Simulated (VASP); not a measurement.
# AsP in VASP: a series of runs

AsP is run at these levels: PBE+D3(BJ); tasks: single point.

Everything below comes from runs of VASP 6.6.1. Logs are shortened: lines on timing, memory, paths and dates and some standing lists are left out, and cuts for length are marked.

## (1) The cell of the first run

The cell holds a slab with vacuum, 2 atoms: a = 3.257 Å, b = 3.257 Å, c = 28.000 Å, α = 90.00°, β = 90.00°, γ = 120.00°.

## (2) Single point, PBE+D3(BJ)

The input, INCAR:

```
SYSTEM = AsP
  PREC = Accurate
  ENCUT = 400
  EDIFF = 1E-6
  ISMEAR = 0
  SIGMA = 0.02
  LREAL = .False.
  LASPH = .True.
  NELM = 120
  ALGO = Normal
  ISIF = 2
  LWAVE = .False.
  LCHARG = .False.
  LDIPOL = .True.
  IDIPOL = 3
  DIPOL = 0.5 0.5 0.500
  GGA = PE
  IVDW = 12
  NBANDS = 12
  GGA_COMPAT = .False.
  NELMDL = -8
```

The input, KPOINTS:

```
regular mesh
0
Gamma
  9 9 1
  0 0 0
```

The input, POSCAR:

```
AsP
1.0
    3.2570000000      0.0000000000      0.0000000000
   -1.6285000000      2.8206447401      0.0000000000
    0.0000000000      0.0000000000     28.0000000000
P As
1 1
Direct
    0.3333333333      0.6666666667      0.5202678571
    0.6666666667      0.3333333333      0.4797321429
```

Potentials or basis: VASP PAW PBE potentials, release 64 (P, As).

Launch:

```sh
> cat potpaw_PBE.64/P/POTCAR potpaw_PBE.64/As/POTCAR > POTCAR
> mpirun -np 1 vasp_std > vasp.out
```

OUTCAR:

```text
SYSTEM = AsP
   PREC = Accurate
   ENCUT = 400
   EDIFF = 1E-6
   ISMEAR = 0
   LREAL = .False.
   LASPH = .True.
   NELM = 120
   ISIF = 2
   GGA = PE
   IVDW = 12
   NELMDL = -8
 IVDW          = 12

 ion  position               nearest neighbor table
   1  0.333  0.667  0.520-   2 2.20   2 2.20   2 2.20
   2  0.667  0.333  0.480-   1 2.20   1 2.20   1 2.20

  LATTYP: Found a hexagonal cell.
 ALAT       =     3.2570000000
 C/A-ratio  =     8.5968682837

  Lattice vectors:

 A1 = (   3.2570000000,   0.0000000000,   0.0000000000)
 A2 = (  -1.6285000000,   2.8206447401,   0.0000000000)
 A3 = (   0.0000000000,   0.0000000000,  28.0000000000)

Analysis of symmetry for initial positions (statically):
=====================================================================
 Subroutine PRICEL returns:
 Original cell was already a primitive cell.

 Routine SETGRP: Setting up the symmetry group for a
 hexagonal supercell.

 Subroutine GETGRP returns: Found  6 space group operations
 (whereof  6 operations were pure point group operations)
 out of a pool of 24 trial point group operations.

The static configuration has the point symmetry C_3v.

Analysis of symmetry for dynamics (positions and initial velocities):
=====================================================================
 Subroutine PRICEL returns:
 Original cell was already a primitive cell.

 Routine SETGRP: Setting up the symmetry group for a
 hexagonal supercell.

 Subroutine GETGRP returns: Found  6 space group operations
 (whereof  6 operations were pure point group operations)
 out of a pool of 24 trial point group operations.

The dynamic configuration has the point symmetry C_3v.

 Subroutine INISYM returns: Found  6 space group operations
 (whereof  6 operations are pure point group operations),
 and found     1 'primitive' translations

----------------------------------------------------------------------------------------

                                     Primitive cell

  volume of cell :     257.2315

  direct lattice vectors                    reciprocal lattice vectors
     3.257000000  0.000000000  0.000000000     0.307031010  0.177264436  0.000000000
    -1.628500000  2.820644740  0.000000000     0.000000000  0.354528873  0.000000000
     0.000000000  0.000000000 28.000000000     0.000000000  0.000000000  0.035714286

  length of vectors
     3.257000000  3.257000000 28.000000000     0.354528873  0.354528873  0.035714286

  position of ions in fractional coordinates (direct lattice)
     0.333333333  0.666666667  0.520267857
     0.666666667  0.333333333  0.479732143

  ion indices of the primitive-cell ions
   primitive index   ion index
                 1           1
                 2           2

----------------------------------------------------------------------------------------

 KPOINTS: regular mesh

Automatic generation of k-mesh.
 Grid dimensions read from file:
 generate k-points for:    9    9    1

 Generating k-lattice:

  Cartesian coordinates                     Fractional coordinates (reciprocal lattice)
     0.034114557  0.019696048  0.000000000     0.111111111  0.000000000  0.000000000
     0.000000000  0.039392097  0.000000000     0.000000000  0.111111111  0.000000000
     0.000000000  0.000000000  0.035714286     0.000000000  0.000000000  1.000000000

  Length of vectors
     0.039392097  0.039392097  0.035714286

  Shift w.r.t. Gamma in fractional coordinates (k-lattice)
     0.000000000  0.000000000  0.000000000

 Subroutine IBZKPT returns following result:
 ===========================================

 Found     12 irreducible k-points:

 Following reciprocal coordinates:
            Coordinates               Weight
  0.000000  0.000000  0.000000      1.000000
  0.111111  0.000000  0.000000      6.000000
  0.222222  0.000000  0.000000      6.000000
  0.333333  0.000000  0.000000      6.000000
  0.444444  0.000000  0.000000      6.000000
  0.111111  0.111111  0.000000      6.000000
  0.222222  0.111111  0.000000     12.000000
  0.333333  0.111111  0.000000     12.000000
  0.444444  0.111111  0.000000      6.000000
  0.222222  0.222222  0.000000      6.000000
  0.333333  0.222222  0.000000     12.000000
  0.333333  0.333333  0.000000      2.000000
   k-points           NKPTS =     12   k-points in BZ     NKDIM =     12   number of bands    NBANDS=     12
   number of dos      NEDOS =    301   number of ions     NIONS =      2
   total plane-waves  NPLWV = 110592
   dimension x,y,z NGX =    24 NGY =   24 NGZ =  192
   dimension x,y,z NGXF=    48 NGYF=   48 NGZF=  384
   ions per type =               1   1
   NGX,Y,Z   is equivalent  to a cutoff of  12.25, 12.25, 11.40 a.u.
   NGXF,Y,Z  is equivalent  to a cutoff of  24.50, 24.50, 22.80 a.u.
 SYSTEM =  AsP
   PREC   = accura    normal or accurate (medium, high low for compatibility)
   ISTART =      0    job   : 0-new  1-cont  2-samecut
   ICHARG =      2    charge: 1-file 2-atom 10-const
   ISPIN  =      1    spin polarized calculation?
   LNONCOLLINEAR =      F non collinear calculations
   LSORBIT =      F    spin-orbit coupling
   LASPH  =      T    aspherical Exc in radial PAW
   ENCUT  =  400.0 eV  29.40 Ry    5.42 a.u.   5.31  5.31 45.66*2*pi/ulx,y,z
   NELM   =    120;   NELMIN=  2; NELMDL= -8     # of ELM steps
   EDIFF  = 0.1E-05   stopping-criterion for ELM
   LREAL  =      F    real-space projection
   EDIFFG = 0.1E-04   stopping-criterion for IOM
   NSW    =      0    number of steps for IOM
   IBRION =     -1    ionic relax: 0-MD 1-quasi-New 2-CG
   NFREE  =      0    steps in history (QN), initial steepest desc. (CG)
   ISIF   =      2    stress and relaxation
   ISYM   =      2    0-nonsym 1-usesym 2-fastsym
   POTIM  = 0.5000    time-step for ionic-motion
   TEBEG  =    0.0;   TEEND  =   0.0 temperature during run
   PSTRESS=    0.0 pullay stress
   NELECT =      10.0000    total number of electrons
   NUPDOWN=      -1.0000    fix difference up-down
   EMIN   =  10.00;   EMAX   =-10.00  energy-range for DOS
   EFERMI =   0.00;   METHOD = LEGACY
   ISMEAR =     0;   SIGMA  =   0.02  broadening in eV -4-tet -1-fermi 0-gaus
   EFERMI_NEDOS =   21; number of points for ismear=-14 and -15
   IALGO  =     38    algorithm
   IMIX   =      4    mixing-type and parameters
     AMIX     =   0.40;   BMIX     =  1.00
     AMIX_MAG =   1.60;   BMIX_MAG =  1.00
  volume/ion in A,a.u.               =     128.62       867.94
  Fermi-wavevector in a.u.,A,eV,Ry     =   0.554583  1.048010  4.184643  0.307563
  Thomas-Fermi vector in A             =   1.587952
   LORBIT       =      0    0 simple, 1 ext, 2 COOP (PROOUT), +10 PAW based schemes
   GGA     = PE    functional components
   LHFCALC =     F    Hartree Fock is set to
   AEXX    =    0.0000 exact exchange contribution
   IVDW    =    12    specifies the selected vdW correction
   LEPSILON=     F    determine dielectric tensor
   LRPA    =     F    only Hartree local field effects (RPA)
 non-spin polarized calculation
 Gauss-broadening in eV      SIGMA  =   0.02
  energy-cutoff  :      400.00
  volume of cell :      257.23
 maximum number of plane-waves:      4705
 NGX is ok and might be reduce to    24
   NGX = 11   NGY = 11   NGZ = 91

 number of electron      10.0000000 magnetization

 number of electron       9.9999998 magnetization

 dipolmoment           0.000000      0.000000      0.018581 electrons x Angstroem

 Free energy of the ion-electron system (eV)
  ---------------------------------------------------
  ext. energy  EPLUGINS =         0.00000000
  ---------------------------------------------------
  free energy    TOTEN  =        -9.25559845 eV

  energy without entropy =       -9.25559845  energy(sigma->0) =       -9.25559845

 E-fermi :  -4.1162     XC(G=0):  -1.9505

 val. band max:       -4.2224421099   @ k =   0.2222   0.1111   0.0000
 cond. band min:      -2.6941912927   @ k =   0.4444   0.0000   0.0000
 fundamental gap:      1.5282508171
 Fermi energy:        -4.1161844167

 k-point     1 :       0.0000    0.0000    0.0000
  band No.  band energies     occupation
      1     -19.9481      2.00000
      2     -11.0306      2.00000
      3      -4.9359      2.00000
      4      -4.9359      2.00000
      5      -4.6162      2.00000
      6      -0.8213      0.00000
      7      -0.4353      0.00000
      8      -0.4353      0.00000
      9       0.8167      0.00000
     10       1.4565      0.00000
     11       1.7496      0.00000
     12       2.0323      0.00000

 k-point     2 :       0.1111    0.0000    0.0000
  band No.  band energies     occupation
      1     -19.7368      2.00000
      2     -10.8875      2.00000
      3      -6.4908      2.00000
      4      -5.4018      2.00000
      5      -4.4910      2.00000
      6      -1.0782      0.00000
      7       0.2224      0.00000
      8       0.7202      0.00000
      9       1.0751      0.00000
     10       1.6683      0.00000
     11       1.9669      0.00000
     12       2.2648      0.00000

 k-point     3 :       0.2222    0.0000    0.0000
  band No.  band energies     occupation
      1     -19.1101      2.00000
      2     -10.7417      2.00000
      3      -8.6663      2.00000
      4      -6.2460      2.00000
      5      -4.2448      2.00000
      6      -2.0805      0.00000
      7       1.0879      0.00000
      8       1.3203      0.00000
      9       1.7427      0.00000
     10       2.4452      0.00000
     11       2.7213      0.00000
     12       2.9632      0.00000
[... 106 lines left out ...]
 k-point    11 :       0.3333    0.2222    0.0000
  band No.  band energies     occupation
      1     -16.3026      2.00000
      2     -14.0542      2.00000
      3      -9.9950      2.00000
      4      -7.1596      2.00000
      5      -5.4538      2.00000
      6      -1.4203      0.00000
      7       0.7177      0.00000
      8       1.6056      0.00000
      9       3.2466      0.00000
     10       5.0375      0.00000
     11       5.2067      0.00000
     12       5.6230      0.00000

 k-point    12 :       0.3333    0.3333    0.0000
  band No.  band energies     occupation
      1     -15.3732      2.00000
      2     -14.8403      2.00000
      3     -10.6794      2.00000
      4      -6.2037      2.00000
      5      -6.1803      2.00000
      6      -2.0152      0.00000
      7       1.8132      0.00000
      8       1.9062      0.00000
      9       4.1285      0.00000
     10       4.8657      0.00000
     11       5.6332      0.00000
     12       5.8737      0.00000

------------------------ aborting loop because EDIFF is reached ----------------------------------------

 vacuum level on the upper side and lower side of the slab       (xc-potential included)         0.172        -0.186

 Edisp (eV)   -0.47387

 E8    (eV) :    -0.2041

  FORCE on cell =-STRESS in cart. coord.  units (eV):
  Direction    XX          YY          ZZ          XY          YZ          ZX
  --------------------------------------------------------------------------------------
  -------------------------------------------------------------------------------------
  Total       5.38932     5.38932     4.91656     0.00000     0.00000    -0.00000
  in kB      33.56763    33.56763    30.62298     0.00000     0.00000    -0.00000
  external pressure =       32.59 kB  Pullay stress =        0.00 kB

 VOLUME and BASIS-vectors are now :
 -----------------------------------------------------------------------------
  energy-cutoff  :      400.00
  volume of cell :      257.23
      direct lattice vectors                 reciprocal lattice vectors
     3.257000000  0.000000000  0.000000000     0.307031010  0.177264436  0.000000000
    -1.628500000  2.820644740  0.000000000     0.000000000  0.354528873  0.000000000
     0.000000000  0.000000000 28.000000000     0.000000000  0.000000000  0.035714286

 POSITION                                       TOTAL-FORCE (eV/Angst)
 -----------------------------------------------------------------------------------
     -0.00000      1.88043     14.56750        -0.000000      0.000000      4.337780
      1.62850      0.94021     13.43250         0.000000     -0.000000     -4.337780
 -----------------------------------------------------------------------------------
    total drift:                               -0.000000     -0.000000     -0.000180

  FREE ENERGIE OF THE ION-ELECTRON SYSTEM (eV)
  ---------------------------------------------------
  free  energy   TOTEN  =        -9.7294649474 eV

  energy  without entropy=       -9.7294649474  energy(sigma->0) =       -9.72946495

 vacuum level on the upper side and lower side of the slab         1.871         1.505
```

It took 87 s on 1 thread of Intel Xeon 8259CL, shared host; peak memory 0.31 GiB.

What came out:

| Item | Value |
| --- | --- |
| Free energy | -9.7295 eV |
| Largest force | 4.338 eV/Å |
| Band gap on the k mesh | 1.53 eV (least direct gap 1.91 eV) |
| Dispersion energy per atom | -0.237 eV |

Forces on the atoms (eV/Å):
```
P    0.000  0.000  4.338
As   0.000  0.000 -4.338
```

Levels at points of the mesh, in eV from the valence-band top:
| k point | band 1 | band 2 | band 3 | band 4 | band 5 | band 6 | band 7 | band 8 | band 9 | band 10 |
| --- | --- | --- | --- | --- | --- | --- | --- | --- | --- | --- |
| (0.00, 0.00, 0.00) | -15.73 | -6.81 | -0.71 | -0.71 | -0.39 | 3.40 | 3.79 | 3.79 | 5.04 | 5.68 |

## (3) Single point, PBE+D3(BJ)

The input, INCAR:

```
SYSTEM = AsP
PREC     = Accurate       ! precision mode
ENCUT    = 400            ! plane-wave cutoff, eV
EDIFF    = 1E-6           ! SCF threshold, eV
ISMEAR   = 0              ! smearing method
SIGMA    = 0.02           ! smearing width, eV
LREAL    = .False.        ! projectors in reciprocal space
LASPH    = .True.         ! aspherical terms in the spheres
NELM     = 120            ! most SCF steps
ALGO     = Normal         ! electronic algorithm
ISIF     = 2              ! what is computed and relaxed
LWAVE    = .False.        ! write WAVECAR
LCHARG   = .False.        ! write CHGCAR
LDIPOL   = .True.       
IDIPOL   = 3            
DIPOL    = 0.5 0.5 0.500
GGA      = PE             ! functional
IVDW     = 12             ! dispersion correction
NBANDS   = 12             ! bands
GGA_COMPAT= .False.      
NELMDL   = -8
```

The input, KPOINTS:

```
Automatic mesh
0
Gamma
  9 9 1
  0 0 0
```

The input, POSCAR:

```
AsP
1.0
    3.2570000000      0.0000000000      0.0000000000
   -1.6285000000      2.8206447401      0.0000000000
    0.0000000000      0.0000000000     28.0000000000
P As
1 1
Direct
    0.3333333333      0.6666666667      0.5303928571
    0.6666666667      0.3333333333      0.4696071429
```

Potentials or basis: VASP PAW PBE potentials, release 64 (P, As).

Launch:

```sh
> cat potpaw_PBE.64/P/POTCAR potpaw_PBE.64/As/POTCAR > POTCAR
> mpirun -np 1 vasp_std > vasp.out
```

Wall time 1.7 min (1 thread of Intel Xeon 8259CL, shared host); peak memory 0.31 GiB.

Results (log left out):

| Property | Result |
| --- | --- |
| Free energy | -9.5814 eV |
| Largest force | 2.939 eV/Å |
| Band gap on the k mesh | zero (bands 5 and 6 overlap by 1.29 eV) |
| Dispersion energy per atom | -0.227 eV |

Forces in eV/Å, atoms in the order of the input:
```
P    0.000  0.000 -2.939
As   0.000  0.000  2.939
```

Levels at points of the mesh, in eV from the Fermi level:
| k point | band 3 | band 4 | band 5 | band 6 | band 7 | band 8 |
| --- | --- | --- | --- | --- | --- | --- |
| (0.00, 0.00, 0.00) | -3.26 | 0.74 | 0.74 | 2.12 | 3.39 | 3.39 |

## (4) Single point, PBE+D3(BJ)

The input, INCAR:

```
PREC = Accurate ; ENCUT = 400
EDIFF = 1E-6 ; ISMEAR = 0
SIGMA = 0.02 ; LREAL = False
LASPH = True ; NELM = 120
ALGO = Normal ; ISIF = 2
LWAVE = False ; LCHARG = False
LDIPOL = True ; IDIPOL = 3
DIPOL = 0.5 0.5 0.500 ; GGA = PE
IVDW = 12 ; NBANDS = 12
GGA_COMPAT = False ; NELMDL = -8
```

The input, KPOINTS:

```
Automatic mesh
0
Gamma
  9 9 1
```

The input, POSCAR:

```
AsP
1.0
    3.2570000000      0.0000000000      0.0000000000
   -1.6285000000      2.8206447401      0.0000000000
    0.0000000000      0.0000000000     28.0000000000
P As
1 1
Direct
    0.3333333333      0.6666666667      0.5050714286
    0.6666666667      0.3333333333      0.4949285714
```

Launch:

```sh
> cat potpaw_PBE.64/P/POTCAR potpaw_PBE.64/As/POTCAR > POTCAR
> mpirun -np 1 vasp_std > vasp.out
```

Run time: 92 s. Hardware: 1 thread of Intel Xeon 8259CL, shared host; peak memory 0.31 GiB.

It converged, with:

- Free energy: -3.8244 eV
- Largest force: 4.394 eV/Å
- Band gap on the k mesh: zero (bands 5 and 6 overlap by 2.32 eV)
- Dispersion energy per atom: -0.245 eV

Forces in eV/Å, atoms in the order of the input:
```
P    0.000  0.000  4.394
As   0.000  0.000 -4.394
```

Levels at points of the mesh, in eV from the Fermi level:
```
           k point  band 2  band 3  band 4  band 5  band 6  band 7  band 8  band 9
(0.00, 0.00, 0.00)   -7.73   -5.26   -5.26    0.86    0.89    0.89    1.07    2.90
```

## (5) Overview

```csv
cell,gap on the mesh (eV),largest force (eV/Å)
"as given, atomic positions A",1.53,4.34
"as given, atomic positions B",none,2.94
"as given, atomic positions C",none,4.39
```

Alike in all rows: task single point; level PBE+D3(BJ); potentials or basis VASP PAW PBE potentials, release 64 (P, As); no spin polarisation; k mesh 9 × 9 × 1; cutoff (eV) 400; smearing gaussian 0.02 eV.

Absolute energies hang on the potentials; compare differences alone.
